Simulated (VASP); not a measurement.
A run of VASP 6.6.1 is set up as follows.

File INCAR:

```
PREC = Accurate ; ENCUT = 500
EDIFF = 1E-6 ; ISMEAR = 0
SIGMA = 0.01 ; LREAL = False
LASPH = True ; NELM = 120
ALGO = Normal ; ISIF = 2
LWAVE = False ; LCHARG = False
GGA = PE ; NBANDS = 15
GGA_COMPAT = False
```

The input KPOINTS:

```
regular mesh
0
Gamma
  2 2 2
```

POSCAR

```
CsBr
1.0
    0.0000000000      4.0917654322      4.0917654322
    4.0917654322      0.0000000000      4.0917654322
    4.0917654322      4.0917654322      0.0000000000
Cs Br
1 1
Direct
    0.0000000000      0.0000000000      0.0000000000
    0.2500000000      0.2500000000      0.2500000000
```

Potentials or basis: VASP PAW PBE potentials, release 64 (Cs_sv, Br).

Run with:

```console
$ cat potpaw_PBE.64/Cs_sv/POTCAR potpaw_PBE.64/Br/POTCAR > POTCAR
$ mpirun -np 1 vasp_std > vasp.out
```

Task: What does it give for the band gap on the k mesh?

Result: 3.96 eV (least direct gap 4.14 eV).

Task: Estimate the pressure.

Result: 0.1 GPa.

Caveat: the k points lie up to 0.66 Å⁻¹ apart; the structure was generated, so it needn't be the stable form of CsBr; spin-orbit coupling is left out, which moves the levels of the heavy elements. A k mesh can miss the band edges.

Cost: the PBE single point behind this (2 atoms in its input) took 22 s on one MPI rank of Intel Xeon 8259CL. The host was shared with other jobs, which can slow a run.
